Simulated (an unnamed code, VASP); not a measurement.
Two plane-wave programs on W

```
CELL_PARAMETERS angstrom
2.73684 0.00000 0.00000
-1.36842 2.37017 0.00000
0.00000 0.00000 4.85706
ATOMIC_POSITIONS crystal
W 0.33333 0.66667 0.25000
W 0.66667 0.33333 0.75000
```

Alike in both runs: task single point; functional LDA; k mesh 13 × 13 × 7; occupations fermi-dirac, width 0.1 eV; non-collinear spin, spin-orbit coupling.

```csv
,VASP,unnamed code
version,VASP 6.6.1,unnamed code
potentials or method,"VASP PAW LDA potentials, release 64 (W_sv), cutoff 520 eV","plane waves (420 eV) with PAW, fully relativistic with spin-orbit coupling"
valence electrons in the cell,28,28
```

```csv
,VASP,unnamed code,unnamed code less VASP
net moment per atom (μB),0.00,0.00,0.000
```

LDA's correlation is that of Perdew and Zunger in VASP and of Perdew and Wang (1992) in the unnamed code.
